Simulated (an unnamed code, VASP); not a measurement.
## Tl3SbOs: VASP beside the unnamed code

```
Tl Sb Os
1.0
     8.21057    0.00000    0.00000
    -4.10529    7.11056    0.00000
     0.00000    0.00000    4.86141
Tl Sb Os
6 2 2
Cartesian
  0.0000 2.6363 1.2154
  5.9274 1.3182 3.6461
  4.1053 4.4742 3.6461
  -1.8222 5.7924 1.2154
  1.8222 5.7924 1.2154
  2.2831 1.3182 3.6461
  0.0000 4.7404 3.6461
  4.1053 2.3702 1.2154
  0.0000 0.0000 2.4307
  0.0000 0.0000 0.0000
```

Alike in both runs: functional PBE; k mesh 3 × 3 × 4; occupations gaussian, width 0.1 eV; no spin polarisation.

The unnamed code relaxed the structure, and its values are those at the end. VASP's run is a single point on that final structure, the one shown.

|  | VASP | unnamed code |
| --- | --- | --- |
| version | VASP 6.6.1 | unnamed code |
| potentials or method | VASP PAW PBE potentials, release 64 (Tl_d, Sb, Os) | scalar-relativistic, plane waves, PAW |
| plane-wave cutoff (eV) | 520 | 420 |
| valence electrons in the cell | 104 | 140 |

```tsv
	VASP	unnamed code	unnamed code less VASP
gap on the k mesh at the Fermi level (eV)	none	none	-
pressure (GPa)	0.2	0.2	+0.08
rms of the force components (eV/Å)	0.006	0.005	-0.0006
```

A gap of «none» marks a metal or a gap that the smearing closes. VASP's potentials hold 104 valence electrons a cell and the unnamed code's 140, so a difference there can come from the potentials and not from the codes.

Spin-orbit coupling is off throughout.

Time and hardware:

- unnamed code: 151 s of wall time on 1 thread of an Arm Neoverse V2, started by `dft run input.yaml --threads 1 --pin off --max-ram 2560MiB --backend cpu --events-out ev --progress --plain --runs-dir out`.

Each time is that of a single run on a host shared with other jobs, which can slow it. The unnamed code's time covers its whole relaxation, of 12 steps. The unnamed code was a development build.
